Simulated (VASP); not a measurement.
# Te2Mo (P6_3/mmc) in VASP: further runs

Runs on Te2Mo. Level: PBEsol. Tasks: single point.

Program: VASP 6.6.1. These are calculated values, not measurements. Logs are shortened: lines on timing, memory, paths and dates and some standing lists are left out, and cuts for length are marked.

**Experimental background.**

From “Broadband infrared study of pressure-tunable Fano resonance and metallization transition in 2H-MoTe2”, 2022, pmc:9569381, for a bulk crystal of Te2Mo at 300 K: band gap 0.88 ± 0.05 eV (indirect).

The runs below are set against these values where they give the same quantity.

## (1) The cell of the first run

It takes space group P6_3/mmc (No. 194, hexagonal). The conventional cell has a = 3.518 Å, b = 3.518 Å, c = 13.974 Å, α = 90.00°, β = 90.00°, γ = 120.00°. Within 3.7 Å of Te (site symmetry 3m) lie 3 Mo at 2.72 Å and 7 Te at 3.52 to 3.61 Å. Mo (site symmetry -6m2) has 6 Te at 2.72 Å and 6 Mo at 3.52 Å within 3.6 Å.

## (2) Single point, PBEsol, collinear spin

File INCAR:

```
ALGO     = Normal         # electronic algorithm
EDIFF    = 1E-6           # SCF threshold, eV
ENCUT    = 500            # plane-wave cutoff, eV
GGA      = PS             # functional
GGA_COMPAT= F            
ISIF     = 2              # what is computed and relaxed
ISMEAR   = 0              # smearing method
ISPIN    = 2              # spin polarisation
LASPH    = T              # aspherical terms in the spheres
LCHARG   = F              # write CHGCAR
LMAXMIX  = 4              # l up to which the mixer works
LORBIT   = 11             # projections on sites
LREAL    = F              # projectors in reciprocal space
LWAVE    = F              # write WAVECAR
MAGMOM   = 0 0 0 0 2 2    # initial moments
NBANDS   = 39             # bands
NELM     = 200            # most SCF steps
NUPDOWN  = 4.0            # fixed moment
PREC     = Accurate       # precision mode
SIGMA    = 0.05           # smearing width, eV
```

File KPOINTS:

```
k-points
0
Gamma
  7 7 2
```

File POSCAR:

```
Te2Mo
1.0
    3.5181997400      0.0000000000      0.0000000000
   -1.7590998700      3.0468503500      0.0000000000
    0.0000000000      0.0000000000     13.9735999500
Te Mo
4 2
Direct
    0.3333333333      0.6666666667      0.6210000000
    0.6666666667      0.3333333333      0.1210000000
    0.3333333333      0.6666666667      0.8790000000
    0.6666666667      0.3333333333      0.3790000000
    0.3333333333      0.6666666667      0.2500000000
    0.6666666667      0.3333333333      0.7500000000
```

Potentials or basis: VASP PAW PBE potentials, release 64 (Te, Mo_sv).

On the command line:

```
cat potpaw_PBE.64/Te/POTCAR potpaw_PBE.64/Mo_sv/POTCAR > POTCAR
mpirun -np 1 vasp_std > vasp.out
```

OUTCAR:

```text
EDIFF = 1E-6
   ENCUT = 500
   GGA = PS
   ISIF = 2
   ISMEAR = 0
   ISPIN = 2
   LASPH = T
   LORBIT = 11
   LREAL = F
   NELM = 200
   NUPDOWN = 4.0
   PREC = Accurate

 ion  position               nearest neighbor table
   1  0.333  0.667  0.621-   6 2.72   6 2.72   6 2.72   3 3.61
   2  0.667  0.333  0.121-   5 2.72   5 2.72   5 2.72   4 3.61
   3  0.333  0.667  0.879-   6 2.72   6 2.72   6 2.72   1 3.61
   4  0.667  0.333  0.379-   5 2.72   5 2.72   5 2.72   2 3.61
   5  0.333  0.667  0.250-   2 2.72   4 2.72   2 2.72   4 2.72   2 2.72   4 2.72
   6  0.667  0.333  0.750-   1 2.72   3 2.72   1 2.72   3 2.72   1 2.72   3 2.72

  LATTYP: Found a hexagonal cell.
 ALAT       =     3.5181997400
 C/A-ratio  =     3.9718040426

  Lattice vectors:

 A1 = (   3.5181997400,   0.0000000000,   0.0000000000)
 A2 = (  -1.7590998700,   3.0468503500,   0.0000000000)
 A3 = (   0.0000000000,   0.0000000000,  13.9735999500)

Analysis of symmetry for initial positions (statically):
=====================================================================
 Subroutine PRICEL returns:
 Original cell was already a primitive cell.

 Routine SETGRP: Setting up the symmetry group for a
 hexagonal supercell.

 Subroutine GETGRP returns: Found 24 space group operations
 (whereof 12 operations were pure point group operations)
 out of a pool of 24 trial point group operations.

The static configuration has the point symmetry D_3d.
 The point group associated with its full space group is D_6h.

Analysis of symmetry for dynamics (positions and initial velocities):
=====================================================================
 Subroutine PRICEL returns:
 Original cell was already a primitive cell.

 Routine SETGRP: Setting up the symmetry group for a
 hexagonal supercell.

 Subroutine GETGRP returns: Found 24 space group operations
 (whereof 12 operations were pure point group operations)
 out of a pool of 24 trial point group operations.

The dynamic configuration has the point symmetry D_3d.
 The point group associated with its full space group is D_6h.

Analysis of structural, dynamic, and magnetic symmetry:
=====================================================================
 Subroutine PRICEL returns:
 Original cell was already a primitive cell.

 Routine SETGRP: Setting up the symmetry group for a
 hexagonal supercell.

 Subroutine GETGRP returns: Found 24 space group operations
 (whereof 12 operations were pure point group operations)
 out of a pool of 24 trial point group operations.

The overall configuration has the point symmetry D_3d.
 The point group associated with its full space group is D_6h.

 Subroutine INISYM returns: Found 24 space group operations
 (whereof 12 operations are pure point group operations),
 and found     1 'primitive' translations

----------------------------------------------------------------------------------------

                                     Primitive cell

  volume of cell :     149.7890

  direct lattice vectors                    reciprocal lattice vectors
     3.518199740  0.000000000  0.000000000     0.284236278  0.164103892  0.000000000
    -1.759099870  3.046850350  0.000000000     0.000000000  0.328207783  0.000000000
     0.000000000  0.000000000 13.973599950     0.000000000  0.000000000  0.071563520

  length of vectors
     3.518199740  3.518199740 13.973599950     0.328207783  0.328207783  0.071563520

  position of ions in fractional coordinates (direct lattice)
     0.333333333  0.666666667  0.621000000
     0.666666667  0.333333333  0.121000000
     0.333333333  0.666666667  0.879000000
     0.666666667  0.333333333  0.379000000
     0.333333333  0.666666667  0.250000000
     0.666666667  0.333333333  0.750000000

  ion indices of the primitive-cell ions
   primitive index   ion index
                 1           1
                 2           2
                 3           3
[... 31 lines left out ...]
            Coordinates               Weight
  0.000000  0.000000  0.000000      1.000000
  0.142857  0.000000  0.000000      6.000000
  0.285714  0.000000  0.000000      6.000000
  0.428571  0.000000  0.000000      6.000000
  0.142857  0.142857  0.000000      6.000000
  0.285714  0.142857  0.000000     12.000000
[... 8 lines left out ...]
  0.428571  0.142857  0.500000      6.000000
  0.285714  0.285714  0.500000      6.000000
   k-points           NKPTS =     16   k-points in BZ     NKDIM =     16   number of bands    NBANDS=     39
   number of dos      NEDOS =    301   number of ions     NIONS =      6
   total plane-waves  NPLWV =  84672
   dimension x,y,z NGX =    28 NGY =   28 NGZ =  108
   dimension x,y,z NGXF=    56 NGYF=   56 NGZF=  216
   ions per type =               4   2
   NGX,Y,Z   is equivalent  to a cutoff of  13.23, 13.23, 12.85 a.u.
   NGXF,Y,Z  is equivalent  to a cutoff of  26.46, 26.46, 25.70 a.u.
 SYSTEM =  unknown system
   PREC   = accura    normal or accurate (medium, high low for compatibility)
   ISTART =      0    job   : 0-new  1-cont  2-samecut
   ICHARG =      2    charge: 1-file 2-atom 10-const
   ISPIN  =      2    spin polarized calculation?
   LNONCOLLINEAR =      F non collinear calculations
   LSORBIT =      F    spin-orbit coupling
   LASPH  =      T    aspherical Exc in radial PAW
   ENCUT  =  500.0 eV  36.75 Ry    6.06 a.u.   6.41  6.41 25.48*2*pi/ulx,y,z
   NELM   =    200;   NELMIN=  2; NELMDL= -5     # of ELM steps
   EDIFF  = 0.1E-05   stopping-criterion for ELM
   LREAL  =      F    real-space projection
   EDIFFG = 0.1E-04   stopping-criterion for IOM
   NSW    =      0    number of steps for IOM
   IBRION =     -1    ionic relax: 0-MD 1-quasi-New 2-CG
   NFREE  =      0    steps in history (QN), initial steepest desc. (CG)
   ISIF   =      2    stress and relaxation
   ISYM   =      2    0-nonsym 1-usesym 2-fastsym
   POTIM  = 0.5000    time-step for ionic-motion
   TEBEG  =    0.0;   TEEND  =   0.0 temperature during run
   PSTRESS=    0.0 pullay stress
   NELECT =      52.0000    total number of electrons
   NUPDOWN=       4.0000    fix difference up-down
   EMIN   =  10.00;   EMAX   =-10.00  energy-range for DOS
   EFERMI =   0.00;   METHOD = LEGACY
   ISMEAR =     0;   SIGMA  =   0.05  broadening in eV -4-tet -1-fermi 0-gaus
   EFERMI_NEDOS =   21; number of points for ismear=-14 and -15
   IALGO  =     38    algorithm
   IMIX   =      4    mixing-type and parameters
     AMIX     =   0.40;   BMIX     =  1.00
     AMIX_MAG =   1.60;   BMIX_MAG =  1.00
  volume/ion in A,a.u.               =      24.96       168.47
  Fermi-wavevector in a.u.,A,eV,Ry     =   1.150578  2.174277 18.011789  1.323829
  Thomas-Fermi vector in A             =   2.287241
   LORBIT       =     11    0 simple, 1 ext, 2 COOP (PROOUT), +10 PAW based schemes
   GGA     = PS    functional components
   LHFCALC =     F    Hartree Fock is set to
   AEXX    =    0.0000 exact exchange contribution
   IVDW    =     0    specifies the selected vdW correction
   LEPSILON=     F    determine dielectric tensor
   LRPA    =     F    only Hartree local field effects (RPA)
 spin polarized calculation
 Gauss-broadening in eV      SIGMA  =   0.05
  energy-cutoff  :      500.00
  volume of cell :      149.79
 maximum number of plane-waves:      3831
 NGX is ok and might be reduce to    28

 number of electron      51.9999996 magnetization       3.9999999

 Free energy of the ion-electron system (eV)
  ---------------------------------------------------
  ext. energy  EPLUGINS =         0.00000000
  ---------------------------------------------------
  free energy    TOTEN  =       -36.56756003 eV

  energy without entropy =      -36.55685001  energy(sigma->0) =      -36.56220502

 E-fermi :   7.5344     XC(G=0): -10.5761

 val. band max:        9.1954745946   @ k =   0.2857   0.1429   0.0000
 cond. band min:       7.5425893711   @ k =   0.2857   0.0000   0.5000
 fundamental gap:     -1.6528852235
 Fermi energy:         9.2047249930

 spin component 1

 k-point     1 :       0.0000    0.0000    0.0000
  band No.  band energies     occupation
      1     -52.8417      1.00000
      2     -52.8417      1.00000
      3     -27.0595      1.00000
      4     -27.0595      1.00000
      5     -27.0065      1.00000
      6     -27.0065      1.00000
[... 645 lines left out ...]
     37      13.7611      0.00000
     38      13.7611      0.00000
 Fermi energy:         7.5344374672

 spin component 2

 k-point     1 :       0.0000    0.0000    0.0000
  band No.  band energies     occupation
      1     -51.9380      1.00000
      2     -51.9380      1.00000
      3     -26.1682      1.00000
      4     -26.1682      1.00000
      5     -25.9718      1.00000
      6     -25.9718      1.00000
[... 645 lines left out ...]
     37      14.1855      0.00000
     38      14.1855      0.00000
 [bands above 38 left out]

------------------------ aborting loop because EDIFF is reached ----------------------------------------

  FORCE on cell =-STRESS in cart. coord.  units (eV):
  Direction    XX          YY          ZZ          XY          YZ          ZX
  --------------------------------------------------------------------------------------
  -------------------------------------------------------------------------------------
  Total        4.3958050      4.3958050      2.7267703     -0.0000000     -0.0000000     -0.0000000
  in kB       47.0185334     47.0185334     29.1661571     -0.0000000     -0.0000000     -0.0000000
  external PRESSURE =      41.0677413 kB  Pullay stress =       0.0000000 kB

 VOLUME and BASIS-vectors are now :
 -----------------------------------------------------------------------------
  energy-cutoff  :      500.00
  volume of cell :      149.79
      direct lattice vectors                 reciprocal lattice vectors
     3.518199740  0.000000000  0.000000000     0.284236278  0.164103892  0.000000000
    -1.759099870  3.046850350  0.000000000     0.000000000  0.328207783  0.000000000
     0.000000000  0.000000000 13.973599950     0.000000000  0.000000000  0.071563520

 POSITION                                       TOTAL-FORCE (eV/Angst)
 -----------------------------------------------------------------------------------
     -0.00000      2.03123      8.67761        -0.000000      0.000000     -0.511864
      1.75910      1.01562      1.69081        -0.000000      0.000000     -0.511864
     -0.00000      2.03123     12.28279         0.000000      0.000000      0.511864
      1.75910      1.01562      5.29599        -0.000000      0.000000      0.511864
     -0.00000      2.03123      3.49340        -0.000000     -0.000000     -0.000000
      1.75910      1.01562     10.48020         0.000000      0.000000     -0.000000
 -----------------------------------------------------------------------------------
    total drift:                               -0.000000      0.000000     -0.000000

  FREE ENERGIE OF THE ION-ELECTRON SYSTEM (eV)
  ---------------------------------------------------
  free  energy   TOTEN  =       -36.5675600258 eV

  energy  without entropy=      -36.5568500099  energy(sigma->0) =      -36.56220502

 total charge

# of ion       s       p       d       tot
------------------------------------------
    1        1.391   1.958   0.067   3.415
    2        1.391   1.958   0.067   3.415
    3        1.391   1.958   0.067   3.415
    4        1.391   1.958   0.067   3.415
    5        2.263   6.141   4.040  12.443
    6        2.263   6.141   4.040  12.443
--------------------------------------------------
tot         10.088  20.113   8.347  38.548

 magnetization (x)

# of ion       s       p       d       tot
------------------------------------------
    1        0.008   0.062   0.009   0.079
    2        0.008   0.062   0.009   0.079
    3        0.008   0.062   0.009   0.079
    4        0.008   0.062   0.009   0.079
    5        0.027   0.020   1.382   1.429
    6        0.027   0.020   1.382   1.429
--------------------------------------------------
tot          0.086   0.288   2.801   3.176
```

It took 3.1 min on 1 thread of Oxide Virtual Turin-like, shared host; peak memory 0.37 GiB.

Results:

```
Free energy                                           : -36.5676 eV
Pressure                                              : 4.1 GPa
Largest force                                         : 0.512 eV/Å
Net moment                                            : 4.00 μB per cell
Site moments                                          : Te +0.08; Mo +1.43 μB
Valence electrons inside the program's atomic spheres : Te 3.42; Mo 12.44
```

Forces on the atoms (eV/Å):
```
Te   0.000  0.000 -0.512
Te   0.000  0.000 -0.512
Te   0.000  0.000  0.512
Te   0.000  0.000  0.512
Mo   0.000  0.000  0.000
Mo   0.000  0.000  0.000
```

Caveat: the cell stands under pressure; the PAW data sets were made with another functional, which shifts forces and pressure a little; spin-orbit coupling is left out, which moves the levels of the heavy elements; this functional lacks dispersion, which binds layers or chains, so the pressure and a relaxed spacing across them are unreliable; the total moment is fixed, so each spin has its own Fermi level and the state may be an excited one.

## (3) Single point, PBEsol, collinear spin

File INCAR:

```
  ALGO = Normal
  EDIFF = 1E-6
  ENCUT = 500
  GGA = PS
  GGA_COMPAT = F
  ISIF = 2
  ISMEAR = 0
  ISPIN = 2
  LASPH = T
  LCHARG = F
  LMAXMIX = 4
  LORBIT = 11
  LREAL = F
  LWAVE = F
  MAGMOM = 0 0 0 0 2 -2
  NBANDS = 39
  NELM = 200
  PREC = Accurate
  SIGMA = 0.05
```

KPOINTS is that of step 2.

POSCAR is that of step 2.

Potentials or basis: VASP PAW PBE potentials, release 64 (Te, Mo_sv).

On the command line:

```
cat potpaw_PBE.64/Te/POTCAR potpaw_PBE.64/Mo_sv/POTCAR > POTCAR
mpirun -np 1 vasp_std > vasp.out
```

It took 3 min on 1 thread of Oxide Virtual Turin-like, shared host; peak memory 0.37 GiB.

Results (log left out):

| Item | Value |
| --- | --- |
| Free energy | -39.3874 eV |
| Pressure | -1.0 GPa |
| Largest force | 0.061 eV/Å |
| Band gap on the k mesh | 0.81 eV (least direct gap 1.25 eV) |
| Net moment | 0.00 μB per cell |
| Valence electrons inside the program's atomic spheres | Te 3.42; Mo 12.39 |

Forces in eV/Å, atoms in the order of the input:
```
Te   0.000  0.000  0.061
Te   0.000  0.000  0.061
Te   0.000  0.000 -0.061
Te   0.000  0.000 -0.061
Mo   0.000  0.000  0.000
Mo   0.000  0.000  0.000
```

Stress tensor (GPa, compression positive):
```
-1.20  0.00  0.00
 0.00 -1.20  0.00
 0.00  0.00 -0.50
```

Levels at points of the mesh, in eV from the valence-band top:
Spin up:
| k point | band 23 | band 24 | band 25 | band 26 | band 27 | band 28 | band 29 | band 30 |
| --- | --- | --- | --- | --- | --- | --- | --- | --- |
| (0.00, 0.00, 0.00) | -1.03 | -1.03 | -0.31 | 0.00 | 2.91 | 2.91 | 3.04 | 3.04 |
| (0.00, 0.00, 0.50) | -1.05 | -1.05 | -0.08 | -0.08 | 2.94 | 2.94 | 2.94 | 2.94 |
Spin down:
```csv
k point,band 23,band 24,band 25,band 26,band 27,band 28,band 29,band 30
"(0.00, 0.00, 0.00)",-1.03,-1.03,-0.31,0.00,2.91,2.91,3.04,3.04
"(0.00, 0.00, 0.50)",-1.05,-1.05,-0.08,-0.08,2.94,2.94,2.94,2.94
```

Caveat: the PAW data sets were made with another functional, which shifts forces and pressure a little; spin-orbit coupling is left out, which moves the levels of the heavy elements; this functional lacks dispersion, which binds layers or chains, so the pressure and a relaxed spacing across them are unreliable.

(Part 1 of 2 ends here.)
